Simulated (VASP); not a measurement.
# Al in VASP: further runs

Al is run at these levels: PBE; tasks: single point.

All numbers are computed with VASP 6.6.1; they aren't measurements. Logs are shortened: lines on timing, memory, paths and dates and some standing lists are left out, and cuts for length are marked.

**1. The cell of the first run**

The cell holds a slab with vacuum, 6 atoms: a = 2.857 Å, b = 2.857 Å, c = 23.199 Å, α = 90.00°, β = 90.00°, γ = 90.00°.

**2. Single point, PBE**

Contents of INCAR:

```
SYSTEM = Al
  ALGO = Normal
  DIPOL = 0.5 0.5 0.500
  EDIFF = 1E-6
  ENCUT = 520
  GGA = PE
  IDIPOL = 3
  ISIF = 2
  ISMEAR = -1
  LASPH = .TRUE.
  LCHARG = .TRUE.
  LDIPOL = .TRUE.
  LELF = .TRUE.
  LREAL = .FALSE.
  LVACPOTAV = .TRUE.
  LVHAR = .TRUE.
  LWAVE = .FALSE.
  NBANDS = 18
  NELM = 60
  PREC = Accurate
  SIGMA = 0.08
```

Contents of KPOINTS:

```
k-points
0
G
  14 14 1
  0 0 0
```

Contents of POSCAR:

```
Al
1.0
    2.8574853682      0.0000000000      0.0000000000
    0.0000000000      2.8574853682      0.0000000000
    0.0000000000      0.0000000000     23.1994000000
Al
6
Direct
    0.2500000000      0.2500000000      0.2801791714
    0.7500000000      0.7500000000      0.3688844944
    0.2500000000      0.2500000000      0.4564112224
    0.7500000000      0.7500000000      0.5435887749
    0.2500000000      0.2500000000      0.6311155026
    0.7500000000      0.7500000000      0.7198208286
```

Potentials or basis: VASP PAW PBE potentials, release 64 (Al).

Started as:

```bash
$ cat potpaw_PBE.64/Al/POTCAR > POTCAR
$ mpirun -np 1 vasp_std > vasp.out
```

OUTCAR:

```text
SYSTEM = Al
   EDIFF = 1E-6
   ENCUT = 520
   GGA = PE
   ISIF = 2
   ISMEAR = -1
   LASPH = .TRUE.
   LREAL = .FALSE.
   NELM = 60
   PREC = Accurate

 ion  position               nearest neighbor table
   1  0.250  0.250  0.280-   2 2.88   2 2.88   2 2.88   2 2.88
   2  0.750  0.750  0.369-   3 2.86   3 2.86   3 2.86   3 2.86   1 2.88   1 2.88   1 2.88   1 2.88

   3  0.250  0.250  0.456-   4 2.86   4 2.86   4 2.86   4 2.86   2 2.86   2 2.86   2 2.86   2 2.86

   4  0.750  0.750  0.544-   3 2.86   3 2.86   3 2.86   3 2.86   5 2.86   5 2.86   5 2.86   5 2.86

   5  0.250  0.250  0.631-   4 2.86   4 2.86   4 2.86   4 2.86   6 2.88   6 2.88   6 2.88   6 2.88

   6  0.750  0.750  0.720-   5 2.88   5 2.88   5 2.88   5 2.88

  LATTYP: Found a simple tetragonal cell.
 ALAT       =     2.8574853682
 C/A-ratio  =     8.1188167254

  Lattice vectors:

 A1 = (   2.8574853682,   0.0000000000,   0.0000000000)
 A2 = (   0.0000000000,   2.8574853682,   0.0000000000)
 A3 = (   0.0000000000,   0.0000000000,  23.1994000000)

Analysis of symmetry for initial positions (statically):
=====================================================================
 Subroutine PRICEL returns:
 Original cell was already a primitive cell.

 Routine SETGRP: Setting up the symmetry group for a
 simple tetragonal supercell.

 Subroutine GETGRP returns: Found 16 space group operations
 (whereof  4 operations were pure point group operations)
 out of a pool of 16 trial point group operations.

The static configuration has the point symmetry C_2h.
 The point group associated with its full space group is D_4h.

Analysis of symmetry for dynamics (positions and initial velocities):
=====================================================================
 Subroutine PRICEL returns:
 Original cell was already a primitive cell.

 Routine SETGRP: Setting up the symmetry group for a
 simple tetragonal supercell.

 Subroutine GETGRP returns: Found 16 space group operations
 (whereof  4 operations were pure point group operations)
 out of a pool of 16 trial point group operations.

The dynamic configuration has the point symmetry C_2h.
 The point group associated with its full space group is D_4h.

 Subroutine INISYM returns: Found 16 space group operations
 (whereof  4 operations are pure point group operations),
 and found     1 'primitive' translations

----------------------------------------------------------------------------------------

                                     Primitive cell

  volume of cell :     189.4283

  direct lattice vectors                    reciprocal lattice vectors
     2.857485368  0.000000000  0.000000000     0.349958047  0.000000000  0.000000000
     0.000000000  2.857485368  0.000000000     0.000000000  0.349958047  0.000000000
     0.000000000  0.000000000 23.199400000     0.000000000  0.000000000  0.043104563

  length of vectors
     2.857485368  2.857485368 23.199400000     0.349958047  0.349958047  0.043104563

  position of ions in fractional coordinates (direct lattice)
     0.250000000  0.250000000  0.280179171
     0.750000000  0.750000000  0.368884494
     0.250000000  0.250000000  0.456411222
     0.750000000  0.750000000  0.543588775
     0.250000000  0.250000000  0.631115503
     0.750000000  0.750000000  0.719820829

  ion indices of the primitive-cell ions
   primitive index   ion index
                 1           1
                 2           2
                 3           3
                 4           4
                 5           5
                 6           6

----------------------------------------------------------------------------------------

 KPOINTS: k-points

Automatic generation of k-mesh.
 Grid dimensions read from file:
 generate k-points for:   14   14    1

 Generating k-lattice:

  Cartesian coordinates                     Fractional coordinates (reciprocal lattice)
     0.024997003  0.000000000  0.000000000     0.071428571  0.000000000  0.000000000
     0.000000000  0.024997003  0.000000000     0.000000000  0.071428571  0.000000000
     0.000000000  0.000000000  0.043104563     0.000000000  0.000000000  1.000000000

  Length of vectors
     0.024997003  0.024997003  0.043104563

  Shift w.r.t. Gamma in fractional coordinates (k-lattice)
     0.000000000  0.000000000  0.000000000

 Subroutine IBZKPT returns following result:
 ===========================================

 Found     36 irreducible k-points:

 Following reciprocal coordinates:
            Coordinates               Weight
  0.000000  0.000000  0.000000      1.000000
  0.071429  0.000000  0.000000      4.000000
  0.142857  0.000000  0.000000      4.000000
  0.214286  0.000000  0.000000      4.000000
  0.285714  0.000000  0.000000      4.000000
  0.357143  0.000000  0.000000      4.000000
[... 16 lines left out ...]
  0.285714  0.214286  0.000000      8.000000
  0.357143  0.214286  0.000000      8.000000
 [... further k-points ...]
   k-points           NKPTS =     36   k-points in BZ     NKDIM =     36   number of bands    NBANDS=     18
   number of dos      NEDOS =    301   number of ions     NIONS =      6
   total plane-waves  NPLWV = 103680
   dimension x,y,z NGX =    24 NGY =   24 NGZ =  180
   dimension x,y,z NGXF=    48 NGYF=   48 NGZF=  360
   ions per type =               6
   NGX,Y,Z   is equivalent  to a cutoff of  13.96, 13.96, 12.90 a.u.
   NGXF,Y,Z  is equivalent  to a cutoff of  27.93, 27.93, 25.80 a.u.
 SYSTEM =  Al
   PREC   = accura    normal or accurate (medium, high low for compatibility)
   ISTART =      0    job   : 0-new  1-cont  2-samecut
   ICHARG =      2    charge: 1-file 2-atom 10-const
   ISPIN  =      1    spin polarized calculation?
   LNONCOLLINEAR =      F non collinear calculations
   LSORBIT =      F    spin-orbit coupling
   LASPH  =      T    aspherical Exc in radial PAW
   ENCUT  =  520.0 eV  38.22 Ry    6.18 a.u.   5.31  5.31 43.14*2*pi/ulx,y,z
   NELM   =     60;   NELMIN=  2; NELMDL= -5     # of ELM steps
   EDIFF  = 0.1E-05   stopping-criterion for ELM
   LREAL  =      F    real-space projection
   EDIFFG = 0.1E-04   stopping-criterion for IOM
   NSW    =      0    number of steps for IOM
   IBRION =     -1    ionic relax: 0-MD 1-quasi-New 2-CG
   NFREE  =      0    steps in history (QN), initial steepest desc. (CG)
   ISIF   =      2    stress and relaxation
   ISYM   =      2    0-nonsym 1-usesym 2-fastsym
   POTIM  = 0.5000    time-step for ionic-motion
   TEBEG  =    0.0;   TEEND  =   0.0 temperature during run
   PSTRESS=    0.0 pullay stress
   NELECT =      18.0000    total number of electrons
   NUPDOWN=      -1.0000    fix difference up-down
   EMIN   =  10.00;   EMAX   =-10.00  energy-range for DOS
   EFERMI =   0.00;   METHOD = LEGACY
   ISMEAR =    -1;   SIGMA  =   0.08  broadening in eV -4-tet -1-fermi 0-gaus
   EFERMI_NEDOS =   21; number of points for ismear=-14 and -15
   IALGO  =     38    algorithm
   IMIX   =      4    mixing-type and parameters
     AMIX     =   0.40;   BMIX     =  1.00
     AMIX_MAG =   1.60;   BMIX_MAG =  1.00
  volume/ion in A,a.u.               =      31.57       213.05
  Fermi-wavevector in a.u.,A,eV,Ry     =   0.747052  1.411723  7.593227  0.558086
  Thomas-Fermi vector in A             =   1.843017
   LORBIT       =      0    0 simple, 1 ext, 2 COOP (PROOUT), +10 PAW based schemes
   GGA     = PE    functional components
   LHFCALC =     F    Hartree Fock is set to
   AEXX    =    0.0000 exact exchange contribution
   IVDW    =     0    specifies the selected vdW correction
   LEPSILON=     F    determine dielectric tensor
   LRPA    =     F    only Hartree local field effects (RPA)
 non-spin polarized calculation
  energy-cutoff  :      520.00
  volume of cell :      189.43
 maximum number of plane-waves:      5144
 NGX is ok and might be reduce to    24

 number of electron      18.0000000 magnetization

 dipolmoment           0.000000      0.000000      0.000000 electrons x Angstroem

 Free energy of the ion-electron system (eV)
  ---------------------------------------------------
  ext. energy  EPLUGINS =         0.00000000
  ---------------------------------------------------
  free energy    TOTEN  =       -21.53400741 eV

  energy without entropy =      -21.47312898  energy(sigma->0) =      -21.50356819

 E-fermi :   2.2071     XC(G=0):  -6.1901

 val. band max:        2.1699448645   @ k =   0.3571   0.0000   0.0000
 cond. band min:       2.2545039211   @ k =   0.3571   0.0714   0.0000
 fundamental gap:      0.0845590566
 Fermi energy:         2.2070522128

 k-point     1 :       0.0000    0.0000    0.0000
  band No.  band energies     occupation
      1      -8.6559      2.00000
      2      -7.9720      2.00000
      3      -6.9002      2.00000
      4      -5.4751      2.00000
      5      -3.7102      2.00000
      6      -1.5586      2.00000
[... 10 lines left out ...]
     17       8.4280      0.00000
     18       8.6509      0.00000

 k-point     2 :       0.0714    0.0000    0.0000
  band No.  band energies     occupation
      1      -8.5636      2.00000
      2      -7.8800      2.00000
      3      -6.8088      2.00000
      4      -5.3845      2.00000
      5      -3.6203      2.00000
      6      -1.4692      2.00000
[... 10 lines left out ...]
     17       8.5252      0.00000
     18       8.7856      0.00000

 k-point     3 :       0.1429    0.0000    0.0000
  band No.  band energies     occupation
      1      -8.2869      2.00000
      2      -7.6044      2.00000
      3      -6.5350      2.00000
      4      -5.1129      2.00000
      5      -3.3512      2.00000
      6      -1.2017      2.00000
[... 412 lines left out ...]
 k-point    23 :       0.2857    0.2143    0.0000
  band No.  band energies     occupation
      1      -6.3651      2.00000
      2      -5.6902      2.00000
      3      -4.6329      2.00000
      4      -3.2264      2.00000
      5      -1.4833      2.00000
      6       0.6234      2.00000
[... 10 lines left out ...]
     17       6.7324      0.00000
     18       7.0700      0.00000

 k-point    24 :       0.3571    0.2143    0.0000
  band No.  band energies     occupation
      1      -5.5497      2.00000
      2      -4.8780      2.00000
      3      -3.8259      2.00000
      4      -2.4269      2.00000
      5      -0.6959      2.00000
      6      -0.6095      2.00000
[... 10 lines left out ...]
     17       6.2355      0.00000
     18       7.4069      0.00000

 [... further k-points ...]

------------------------ aborting loop because EDIFF is reached ----------------------------------------

  FORCE on cell =-STRESS in cart. coord.  units (eV):
  Direction    XX          YY          ZZ          XY          YZ          ZX
  --------------------------------------------------------------------------------------
  -------------------------------------------------------------------------------------
  Total       -1.7924155     -1.7924155     -0.0131588      0.0000000     -0.0000000      0.0000000
  in kB      -15.1601847    -15.1601847     -0.1112970      0.0000000     -0.0000000      0.0000000
  external PRESSURE =     -10.1438888 kB  Pullay stress =       0.0000000 kB

 VOLUME and BASIS-vectors are now :
 -----------------------------------------------------------------------------
  energy-cutoff  :      520.00
  volume of cell :      189.43
      direct lattice vectors                 reciprocal lattice vectors
     2.857485368  0.000000000  0.000000000     0.349958047  0.000000000  0.000000000
     0.000000000  2.857485368  0.000000000     0.000000000  0.349958047  0.000000000
     0.000000000  0.000000000 23.199400000     0.000000000  0.000000000  0.043104563

 POSITION                                       TOTAL-FORCE (eV/Angst)
 -----------------------------------------------------------------------------------
      0.71437      0.71437      6.49999        -0.000000      0.000000      0.000733
      2.14311      2.14311      8.55790         0.000000      0.000000      0.000097
      0.71437      0.71437     10.58847        -0.000000      0.000000      0.000331
      2.14311      2.14311     12.61093        -0.000000      0.000000     -0.000331
      0.71437      0.71437     14.64150         0.000000     -0.000000     -0.000097
      2.14311      2.14311     16.69941         0.000000      0.000000     -0.000733
 -----------------------------------------------------------------------------------
    total drift:                               -0.000000      0.000000      0.000010

  FREE ENERGIE OF THE ION-ELECTRON SYSTEM (eV)
  ---------------------------------------------------
  free  energy   TOTEN  =       -21.5340074064 eV

  energy  without entropy=      -21.4731289766  energy(sigma->0) =      -21.50356819

 vacuum level on the upper side and lower side of the slab         6.460         6.460
```

Wall time 1.8 min (1 thread of AMD EPYC 9R45 (Zen 5), shared host); peak memory 0.3 GiB.

What came out:

```yaml
Free_energy: -21.5340 eV
Band_gap_on_the_k_mesh: zero (bands 9 and 10 overlap by 4.31 eV)
```

Levels at points of the mesh, in eV from the Fermi level:
| k point | band 7 | band 8 | band 9 | band 10 | band 11 | band 12 |
| --- | --- | --- | --- | --- | --- | --- |
| (0.00, 0.00, 0.00) | -2.23 | 0.55 | 2.55 | 3.93 | 4.22 | 5.52 |
| (0.50, 0.00, 0.00) | -3.31 | -3.31 | -1.58 | -1.58 | 0.53 | 0.53 |
| (0.50, 0.50, 0.00) | -1.04 | -1.04 | -0.68 | -0.68 | 0.29 | 0.29 |

**3. Single point, PBE**

This run uses another cell than the first one.

Contents of INCAR:

```
SYSTEM = Al
ALGO = Normal
DIPOL = 0.5 0.5 0.500
EDIFF = 1E-6
ENCUT = 520
GGA = PE
IDIPOL = 3
ISIF = 2
ISMEAR = -1
LASPH = .True.
LCHARG = .False.
LDIPOL = .True.
LREAL = .False.
LWAVE = .False.
NBANDS = 18
NELM = 100
PREC = Accurate
SIGMA = 0.08
```

Contents of KPOINTS:

```
k-points
0
Gamma
  14 14 1
  0 0 0
```

Contents of POSCAR:

```
Al
1.0
    2.8574853682      0.0000000000      0.0000000000
    0.0000000000      2.8574853682      0.0000000000
    0.0000000000      0.0000000000     26.1027000000
Al
6
Direct
    0.2500000000      0.2500000000      0.3064810076
    0.7500000000      0.7500000000      0.3838886046
    0.2500000000      0.2500000000      0.4612962015
    0.7500000000      0.7500000000      0.5387037985
    0.2500000000      0.2500000000      0.6161113954
    0.7500000000      0.7500000000      0.6935189924
```

Potentials or basis: VASP PAW PBE potentials, release 64 (Al).

Started as:

```bash
$ cat potpaw_PBE.64/Al/POTCAR > POTCAR
$ mpirun -np 1 vasp_std > vasp.out
```

Wall time 2.1 min (1 thread of AMD EPYC 9R45 (Zen 5), shared host); peak memory 0.32 GiB.

Results (log left out):

```yaml
Free_energy: -21.5304 eV
Largest_force: 0.094 eV/Å
Band_gap_on_the_k_mesh: zero (bands 9 and 10 overlap by 4.37 eV)
```

Forces in eV/Å, atoms in the order of the input:
```
Al   0.000  0.000 -0.094
Al   0.000  0.000  0.068
Al   0.000  0.000  0.024
Al   0.000  0.000 -0.024
Al   0.000  0.000 -0.068
Al   0.000  0.000  0.094
```

Levels at points of the mesh, in eV from the Fermi level:
```
           k point  band 5  band 6  band 7  band 8  band 9  band 10  band 11  band 12  band 13  band 14
(0.00, 0.00, 0.00)   -5.88   -3.71   -2.18    0.64    2.66     3.87     4.26     5.49     5.50     5.65
(0.50, 0.00, 0.00)   -4.73   -4.73   -3.31   -3.31   -1.55    -1.55     0.59     0.59     2.14     2.14
(0.50, 0.50, 0.00)   -1.37   -1.37   -1.09   -1.09   -0.75    -0.75     0.28     0.28     0.40     0.40
```

The gap in the log of VASP goes by the Fermi energy; the results here count the filled bands.